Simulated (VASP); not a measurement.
# Si16HC16 (a cell with a defect) in VASP: a series of runs

Si16HC16 (a cell with a defect) is run at these levels: PBE, LDA; tasks: single point.

Everything below comes from runs of VASP 6.6.1. Logs are shortened: lines on timing, memory, paths and dates and some standing lists are left out, and cuts for length are marked.

### Step 1. The cell of the first run

The cell holds a defect, 33 atoms: a = 6.188 Å, b = 6.188 Å, c = 10.129 Å, α = 90.00°, β = 90.00°, γ = 120.00°.

### Step 2. Single point, PBE

File INCAR:

```
SYSTEM = Si16HC16
PREC     = Accurate       ! precision mode
ENCUT    = 520            ! plane-wave cutoff, eV
EDIFF    = 1E-6           ! SCF threshold, eV
ISMEAR   = -1             ! smearing method
SIGMA    = 0.01           ! smearing width, eV
LREAL    = Auto         
LASPH    = .True.         ! aspherical terms in the spheres
NELM     = 120            ! most SCF steps
ALGO     = Normal         ! electronic algorithm
ISIF     = 2              ! what is computed and relaxed
LWAVE    = .False.        ! write WAVECAR
LCHARG   = .False.        ! write CHGCAR
GGA      = PE             ! functional
NELECT   = 128.0        
NBANDS   = 86             ! bands
GGA_COMPAT= .False.
```

File KPOINTS:

```
Automatic mesh
0
Gamma
  1 1 1
  0.25 0.25 0.25
```

File POSCAR:

```
Si16HC16
1.0
    6.1879230300      0.0000000600      0.0000000000
   -3.0939615600      5.3588985100      0.0000000000
    0.0000000000      0.0000000000     10.1287833600
Si C H
16 16 1
Direct
    0.3365109237      0.1628677942      0.9400190192
    0.1659491051      0.3327905887      0.4346896210
    0.0170370223      0.0177975005      0.6873002169
   -0.0003772584     -0.0015221412      0.1874019744
    0.3348415181      0.6646076565      0.9386383993
    0.1681431065      0.8325328389      0.4363885417
    0.0075838073      0.4904233575      0.6861999860
   -0.0012954183      0.5000986667      0.1868479098
    0.8347491264      0.1645364151      0.9385998952
    0.6663592804      0.3306957496      0.4362924789
    0.5045962472     -0.0063055925      0.6851893019
    0.4998882782     -0.0012539946      0.1879972088
    0.8329838286      0.6664490741      0.9397840453
    0.6662892325      0.8326918212      0.4362910967
    0.4795852973      0.4806381323      0.6874037831
    0.5002551377      0.4991342838      0.1873667283
    0.3401583953      0.1577624540      0.7521849100
    0.1652197232      0.3337426501      0.2479794375
    0.0023692719     -0.0005262276      0.5011068773
    0.0013306214     -0.0010692496     -0.0007101544
    0.3375064160      0.6620834437      0.7510934660
    0.1655680843      0.8334229472      0.2496888234
    0.0009120176      0.4979067984      0.5004963400
   -0.0004244643      0.5000031247     -0.0018565902
    0.8363932728      0.1608763346      0.7510708571
    0.6653403851      0.3331990626      0.2496348189
    0.5012915465     -0.0022749134      0.5000898746
    0.5017897679     -0.0022943204      0.0008260617
    0.8382573833      0.6589917579      0.7457906573
    0.6659815375      0.8328631251      0.2497459873
    0.4997733758      0.4967360298      0.5011486394
    0.5006168691      0.4981014223     -0.0007760063
    0.8060361171      0.6875416552      0.6384776700
```

Potentials or basis: VASP PAW PBE potentials, release 64 (Si, C, H).

Started as:

```bash
cat potpaw_PBE.64/Si/POTCAR potpaw_PBE.64/C/POTCAR potpaw_PBE.64/H/POTCAR > POTCAR
mpirun -np 1 vasp_std > vasp.out
```

OUTCAR:

```text
SYSTEM = Si16HC16
   PREC = Accurate
   ENCUT = 520
   EDIFF = 1E-6
   ISMEAR = -1
   LREAL = Auto
   LASPH = .True.
   NELM = 120
   ISIF = 2
   GGA = PE
   NELECT = 128.0

 ion  position               nearest neighbor table
   1  0.337  0.163  0.940-  28 1.87  20 1.89  32 1.89  17 1.90  12 3.06  15 3.08   9 3.08   5 3.08
                             3 3.08  16 3.09   4 3.09  13 3.09  13 3.09   5 3.11   9 3.11
   2  0.166  0.333  0.435-  23 1.89  18 1.89  19 1.91  31 1.91   7 3.06  15 3.06   3 3.07   4 3.08
                            16 3.08   8 3.08  10 3.09   6 3.09  14 3.09  14 3.09   6 3.10  10 3.10
   3  0.017  0.018  0.687-  25 1.85  17 1.86  33 1.86  19 1.89  29 2.01  15 2.86   7 2.95   2 3.07
                             1 3.08  11 3.09   9 3.10  11 3.10   6 3.12
   4  1.000  0.998  0.187-  22 1.88  30 1.90  18 1.90  20 1.91  13 3.08   2 3.08   8 3.08   9 3.08
                             1 3.09  14 3.09  16 3.09  12 3.09   6 3.09  12 3.09  16 3.10   8 3.11
   5  0.335  0.665  0.939-  32 1.88  28 1.89  24 1.90  21 1.90  13 3.08   1 3.08  16 3.08   8 3.09
                             9 3.09   9 3.09  12 3.10  15 3.10   7 3.10   1 3.11  13 3.11  11 3.11
   6  0.168  0.833  0.436-  22 1.89  27 1.90  19 1.90  23 1.91  12 3.08  14 3.08  10 3.08   2 3.09
                             8 3.09   4 3.09  11 3.10   2 3.10  10 3.11  14 3.11   3 3.12   7 3.13
   7  0.008  0.490  0.686-  23 1.88  25 1.88  21 1.89  29 1.91  15 2.95   3 2.95   2 3.06  11 3.09
                            11 3.10   9 3.10   5 3.10  10 3.12   6 3.13
   8  0.999  0.500  0.187-  18 1.89  22 1.90  26 1.90  24 1.91  13 3.07   4 3.08  16 3.08   2 3.08
                            10 3.09   9 3.09   6 3.09   5 3.09  12 3.09  12 3.09  16 3.11   4 3.11
   9  0.835  0.165  0.939-  20 1.88  28 1.89  24 1.90  25 1.90  13 3.08   1 3.08   4 3.08   8 3.09
                             5 3.09   5 3.09   7 3.10   3 3.10  12 3.10   1 3.11  13 3.11  11 3.12
  10  0.666  0.331  0.436-  26 1.89  27 1.90  31 1.90  23 1.91  12 3.08  14 3.08   6 3.08   2 3.09
                             8 3.09  16 3.09  11 3.10   2 3.10   6 3.11  14 3.11  15 3.12   7 3.12
  11  0.505  0.994  0.685-  27 1.88  17 1.89  21 1.90  25 1.90  14 3.06   7 3.09  15 3.09   3 3.09
                             7 3.10   6 3.10   3 3.10  15 3.10  10 3.10   5 3.11   9 3.12
  12  0.500  0.999  0.188-  30 1.89  28 1.90  22 1.90  26 1.90   1 3.06  10 3.08   6 3.08  14 3.08
                            16 3.09   4 3.09   8 3.09   8 3.09   4 3.09  16 3.10   5 3.10   9 3.10
  13  0.833  0.666  0.940-  24 1.88  32 1.88  20 1.88  29 1.97   8 3.07   4 3.08   9 3.08   5 3.08
                            16 3.08   1 3.09   1 3.09   5 3.11   9 3.11
  14  0.666  0.833  0.436-  27 1.88  30 1.89  31 1.92  19 1.92  11 3.06  10 3.08   6 3.08  12 3.08
                             4 3.09  16 3.09   2 3.09   2 3.09   6 3.11  10 3.11
  15  0.480  0.481  0.687-  33 1.84  21 1.85  17 1.86  31 1.89  29 2.01   3 2.86   7 2.95   2 3.06
                             1 3.08  11 3.09   5 3.10  11 3.10  10 3.12
  16  0.500  0.499  0.187-  26 1.88  30 1.90  18 1.90  32 1.91  13 3.08   2 3.08   5 3.08   8 3.08
                             1 3.09   4 3.09  14 3.09  12 3.09  10 3.09  12 3.10   4 3.10   8 3.11
  17  0.340  0.158  0.752-  15 1.86   3 1.86  11 1.89   1 1.90
  18  0.165  0.334  0.248-   8 1.89   2 1.89  16 1.90   4 1.90
  19  0.002  0.999  0.501-   3 1.89   6 1.90   2 1.91  14 1.92
  20  0.001  0.999  0.999-  13 1.88   9 1.88   1 1.89   4 1.91
  21  0.338  0.662  0.751-  15 1.85   7 1.89  11 1.90   5 1.90
  22  0.166  0.833  0.250-   4 1.88   6 1.89   8 1.90  12 1.90
  23  0.001  0.498  0.500-   7 1.88   2 1.89  10 1.91   6 1.91
  24  1.000  0.500  0.998-  13 1.88   5 1.90   9 1.90   8 1.91
[... 215 lines left out ...]
   LHFCALC =     F    Hartree Fock is set to
   AEXX    =    0.0000 exact exchange contribution
   IVDW    =     0    specifies the selected vdW correction
   LEPSILON=     F    determine dielectric tensor
   LRPA    =     F    only Hartree local field effects (RPA)
 non-spin polarized calculation
  energy-cutoff  :      520.00
  volume of cell :      335.88
 maximum number of plane-waves:      9024
 NGX is ok and might be reduce to    48

 number of electron     128.0000003 magnetization

 Free energy of the ion-electron system (eV)
  ---------------------------------------------------
  ext. energy  EPLUGINS =         0.00000000
  ---------------------------------------------------
  free energy    TOTEN  =      -257.50655967 eV

  energy without entropy =     -257.50655967  energy(sigma->0) =     -257.50655967

 E-fermi :   7.6576     XC(G=0): -11.3063

 val. band max:        7.3542852355   @ k =  -0.2500  -0.2500   0.2500
 cond. band min:      11.3327963527   @ k =   0.5000   0.2500   0.2500
 fundamental gap:      3.9785111172
 Fermi energy:         7.6576308313

 k-point     1 :       0.2500    0.2500    0.2500
  band No.  band energies     occupation
      1      -7.0412      2.00000
      2      -6.1519      2.00000
      3      -5.8383      2.00000
      4      -5.4880      2.00000
      5      -5.0679      2.00000
      6      -4.8947      2.00000
[... 463 lines left out ...]
     75      13.5034      0.00000
     76      13.6033      0.00000
 [bands above 76 left out]

------------------------ aborting loop because EDIFF is reached ----------------------------------------

  FORCE on cell =-STRESS in cart. coord.  units (eV):
  Direction    XX          YY          ZZ          XY          YZ          ZX
  --------------------------------------------------------------------------------------
  -------------------------------------------------------------------------------------
  Total      -12.6724939    -13.4919370     -6.8628277     -0.5943642      0.3907416     -0.8284495
  in kB      -60.4498119    -64.3586856    -32.7367798     -2.8352117      1.8638995     -3.9518360
  external PRESSURE =     -52.5150924 kB  Pullay stress =       0.0000000 kB

 VOLUME and BASIS-vectors are now :
 -----------------------------------------------------------------------------
  energy-cutoff  :      520.00
  volume of cell :      335.88
      direct lattice vectors                 reciprocal lattice vectors
     6.187923030  0.000000060  0.000000000     0.161605112  0.093302757  0.000000000
    -3.093961560  5.358898510  0.000000000    -0.000000002  0.186605511  0.000000000
     0.000000000  0.000000000 10.128783360     0.000000000  0.000000000  0.098728541

 POSITION                                       TOTAL-FORCE (eV/Angst)
 -----------------------------------------------------------------------------------
      1.57840      0.87279      9.52125        -0.124479      0.061552     -0.024266
     -0.00276      1.78339      4.40288         0.115047     -0.043891     -0.009609
      0.05036      0.09537      6.96152         0.048774     -0.150794      0.009502
      3.09634      5.35074      1.89815        -0.104809      0.067648     -0.010768
      0.01570      3.56157      9.50726        -0.105777      0.062556      0.010915
     -1.53537      4.46146      4.42008         0.094305     -0.058318     -0.001725
[... 25 lines left out ...]
      1.55667      2.66927     10.12092         0.073273     -0.039967      0.039447
      2.86046      3.68447      6.46700         0.122490     -0.022178     -0.037125
 -----------------------------------------------------------------------------------
    total drift:                               -0.021207      0.037910     -0.010613

  FREE ENERGIE OF THE ION-ELECTRON SYSTEM (eV)
  ---------------------------------------------------
  free  energy   TOTEN  =      -257.5065596742 eV

  energy  without entropy=     -257.5065596742  energy(sigma->0) =     -257.50655967
```

OSZICAR:

```text
N       E                     dE             d eps       ncg     rms          rms(c)
DAV:   1     0.380885811216E+03    0.38089E+03   -0.58964E+04  1032   0.135E+03
DAV:   2    -0.245432625902E+03   -0.62632E+03   -0.59713E+03  1316   0.235E+02
DAV:   3    -0.283381780463E+03   -0.37949E+02   -0.37667E+02  1288   0.566E+01
DAV:   4    -0.284156132801E+03   -0.77435E+00   -0.77198E+00  1288   0.898E+00
DAV:   5    -0.284175605579E+03   -0.19473E-01   -0.19444E-01  1256   0.138E+00    0.340E+01
DAV:   6    -0.258216220250E+03    0.25959E+02   -0.85730E+01  1200   0.222E+01    0.151E+01
DAV:   7    -0.257625612622E+03    0.59061E+00   -0.73522E+00  1312   0.694E+00    0.661E+00
DAV:   8    -0.257516179231E+03    0.10943E+00   -0.54393E-01  1248   0.202E+00    0.186E+00
DAV:   9    -0.257504725406E+03    0.11454E-01   -0.79940E-02  1280   0.853E-01    0.327E-01
DAV:  10    -0.257506192533E+03   -0.14671E-02   -0.88326E-03  1248   0.297E-01    0.183E-01
DAV:  11    -0.257506535766E+03   -0.34323E-03   -0.11514E-03  1216   0.120E-01    0.692E-02
DAV:  12    -0.257506540187E+03   -0.44202E-05   -0.26105E-04  1264   0.549E-02    0.318E-02
DAV:  13    -0.257506556300E+03   -0.16114E-04   -0.68001E-05  1232   0.284E-02    0.758E-03
DAV:  14    -0.257506558924E+03   -0.26238E-05   -0.47468E-06  1264   0.686E-03    0.372E-03
DAV:  15    -0.257506559674E+03   -0.74982E-06   -0.77870E-07   768   0.276E-03
   1 F= -.25750656E+03 E0= -.25750656E+03  d E =-.291314E-13
```

stdout:

```text
POSCAR found type information on POSCAR SiC H
 POSCAR found :  3 types and      33 ions
 scaLAPACK will be used
 LDA part: xc-table for (Slater+PW92), standard interpolation
 POSCAR, INCAR and KPOINTS ok, starting setup
 FFT: planning ... GRIDC
 FFT: planning ... GRID_SOFT
 FFT: planning ... GRID
 WAVECAR not read
 entering main loop
 the old and the new charge density differ
 old charge density:   129.00000 new  128.00000
    0.340E+01
```

Wall time 11 min (1 thread of Intel Xeon 8481C, shared host); peak memory 0.47 GiB.

What came out:

| Property | Result |
| --- | --- |
| Free energy | -257.5066 eV |
| Largest force | 0.256 eV/Å |

Forces on the atoms (eV/Å):
```
Si  -0.124  0.062 -0.024
Si   0.115 -0.044 -0.010
Si   0.049 -0.151  0.010
Si  -0.105  0.068 -0.011
Si  -0.106  0.063  0.011
Si   0.094 -0.058 -0.002
Si   0.152 -0.060 -0.027
Si  -0.089  0.057 -0.008
Si  -0.109  0.062  0.017
Si   0.097 -0.050  0.006
Si   0.100 -0.044 -0.010
Si  -0.083  0.065 -0.014
Si  -0.126  0.053  0.003
Si   0.097 -0.052 -0.012
Si   0.119  0.018  0.003
Si  -0.095  0.074 -0.015
C   -0.154  0.085  0.042
C    0.163 -0.109  0.006
C   -0.084  0.007  0.006
C    0.068 -0.066  0.019
C   -0.202  0.116 -0.026
C    0.168 -0.096 -0.008
C   -0.091  0.052  0.000
C    0.090 -0.069 -0.011
C   -0.202  0.089 -0.020
C    0.171 -0.095 -0.007
C   -0.091  0.038  0.012
C    0.087 -0.069  0.019
C   -0.186  0.174  0.027
C    0.167 -0.097  0.017
C   -0.086  0.038  0.004
C    0.073 -0.040  0.039
H    0.122 -0.022 -0.037
```

Caveat: the k points lie up to 0.59 Å⁻¹ apart; the cell carries a net charge on a neutralising background, which shifts energy and pressure; the cell is charged against a uniform background, so pressure and absolute levels hang on convention.

### Step 3. Single point, LDA

File INCAR:

```
  PREC = Accurate
  ENCUT = 520
  EDIFF = 1E-6
  ISMEAR = -1
  SIGMA = 0.01
  LREAL = Auto
  LASPH = True
  NELM = 120
  ALGO = Normal
  ISIF = 2
  LWAVE = False
  LCHARG = True
  GGA = CA
  LELF = True
  LVHAR = True
  NELECT = 128.0
  NBANDS = 86
  GGA_COMPAT = False
```

KPOINTS is that of step 2.

File POSCAR:

```
Si16HC16
1.0
    6.1879230300      0.0000000600      0.0000000000
   -3.0939615600      5.3588985100      0.0000000000
    0.0000000000      0.0000000000     10.1287833600
Si C H
16 16 1
Direct
    0.3336679900      0.1620334700      0.9394174400
    0.1727456200      0.3372849200      0.4367657900
    0.0022177000      0.0026365400      0.6862842300
    0.0022551100      0.0009312500      0.1867868100
    0.3332039000      0.6657251400      0.9392209500
    0.1715251700      0.8362066500      0.4356238400
    0.0004665300      0.4937355800      0.6862350000
    0.0018031600      0.5022191900      0.1869469500
    0.8342390500      0.1645229800      0.9375581400
    0.6735187000      0.3325598900      0.4345343900
    0.5026669400     -0.0026591700      0.6858405200
    0.5013991100      0.0010567200      0.1868501400
    0.8320341800      0.6639571500      0.9374112800
    0.6734096400      0.8427503400      0.4342260600
    0.4738263900      0.4823143600      0.6970949900
    0.5028854800      0.5017961800      0.1864024800
    0.3309657300      0.1549483100      0.7512764000
    0.1703878900      0.3372156800      0.2495677900
    0.0073941100      0.0043974600      0.5000915200
   -0.0002639200     -0.0020404200     -0.0009912400
    0.3305168100      0.6654174300      0.7513448100
    0.1679012700      0.8357319300      0.2492027100
    0.0073644000      0.5019130800      0.4999820400
   -0.0008702200      0.4989377600     -0.0009186100
    0.8341801900      0.1627610000      0.7499704400
    0.6678624300      0.3356402600      0.2490218300
    0.5042394500      0.0015150500      0.4999585100
    0.5015174400     -0.0008568200      0.0004285200
    0.8274171200      0.6589360600      0.7424387200
    0.6683983300      0.8359198700      0.2488022200
    0.5181683100      0.5096720600      0.5041648000
    0.4995675900      0.4982948700     -0.0011803200
    0.7288301600      0.6235339000      0.6027568900
```

Potentials or basis: VASP PAW LDA potentials, release 64 (Si, C, H).

Started as:

```bash
cat potpaw_LDA.64/Si/POTCAR potpaw_LDA.64/C/POTCAR potpaw_LDA.64/H/POTCAR > POTCAR
mpirun -np 1 vasp_std > vasp.out
```

It took 7.1 min on 1 thread of Intel Xeon 8481C, shared host; peak memory 0.39 GiB.

Results (log left out):

* Free energy: -282.5082 eV
* Largest force: 0.284 eV/Å

Forces on the atoms (eV/Å):
```
Si  -0.113  0.054 -0.015
Si   0.100 -0.032 -0.030
Si   0.073 -0.120  0.029
Si  -0.086  0.080 -0.007
Si  -0.119  0.068  0.007
Si   0.089 -0.050 -0.009
Si   0.146 -0.045 -0.021
Si  -0.065  0.048 -0.024
Si  -0.104  0.069  0.013
Si   0.091 -0.059  0.026
Si   0.100 -0.042 -0.008
Si  -0.081  0.059 -0.019
Si  -0.097  0.051 -0.011
Si   0.097  0.020 -0.050
Si   0.089 -0.009  0.025
Si  -0.092  0.065 -0.020
C   -0.171  0.079  0.039
C    0.132 -0.122  0.016
C   -0.076  0.058 -0.016
C    0.070 -0.058  0.021
C   -0.169  0.091 -0.017
C    0.159 -0.096  0.002
C   -0.126  0.029  0.014
C    0.082 -0.035 -0.018
C   -0.161  0.081 -0.029
C    0.165 -0.095  0.009
C   -0.083  0.062  0.024
C    0.075 -0.069  0.012
C   -0.191  0.210  0.003
C    0.145 -0.100  0.018
C   -0.032 -0.081  0.099
C    0.082 -0.039  0.019
H    0.073 -0.070 -0.081
```

Levels at points of the mesh, in eV from the Fermi level:
```tsv
k point	band 61	band 62	band 63	band 64	band 65	band 66	band 67	band 68
(0.25, 0.25, 0.25)	-0.89	-0.75	-0.61	-0.29	3.48	3.84	4.08	4.31
```

Caveat: the k points lie up to 0.59 Å⁻¹ apart; the cell carries a net charge on a neutralising background, which shifts energy and pressure; the cell is charged against a uniform background, so pressure and absolute levels hang on convention.
